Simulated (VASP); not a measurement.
A run of VASP 6.6.1 is set up as follows.

INCAR

```
SYSTEM = GaN
PREC = Accurate
ENCUT = 520
EDIFF = 1E-6
ISMEAR = 0
SIGMA = 0.02
LREAL = .FALSE.
LASPH = .TRUE.
NELM = 120
ALGO = Normal
ISIF = 2
LWAVE = .FALSE.
LCHARG = .TRUE.
LDIPOL = .TRUE.
IDIPOL = 3
DIPOL = 0.5 0.5 0.500
GGA = CA
LELF = .TRUE.
LVHAR = .TRUE.
LVACPOTAV = .TRUE.
NBANDS = 16
GGA_COMPAT = .FALSE.
NELMDL = -8
```

The input KPOINTS:

```
regular mesh
0
G
  12 12 1
  0 0 0
```

File POSCAR:

```
GaN
1.0
    3.0390000000      0.0000000000      0.0000000000
   -1.5195000000      2.6318512021      0.0000000000
    0.0000000000      0.0000000000     28.0000000000
Ga N
1 1
Direct
    0.3333333333      0.6666666667      0.5178571429
    0.6666666667      0.3333333333      0.4821428571
```

Potentials or basis: VASP PAW LDA potentials, release 64 (Ga_d, N).

Run with:

```console
$ cat potpaw_LDA.64/Ga_d/POTCAR potpaw_LDA.64/N/POTCAR > POTCAR
$ mpirun -np 1 vasp_std > vasp.out
```

**Question.** What does it give for the largest force?

**Answer.** 4.999 eV/Å.

**Question.** Estimate the band gap on the k mesh.

**Answer.** Zero (bands 9 and 10 overlap by 0.24 eV).

Forces in eV/Å, atoms in the order of the input:
```
Ga   0.000  0.000 -4.999
N    0.000  0.000  4.999
```

Cost: the LDA single point behind this (2 atoms in its input) took 1.9 min (wall time) on one MPI rank of Intel Xeon 8481C. The host was shared with other jobs.
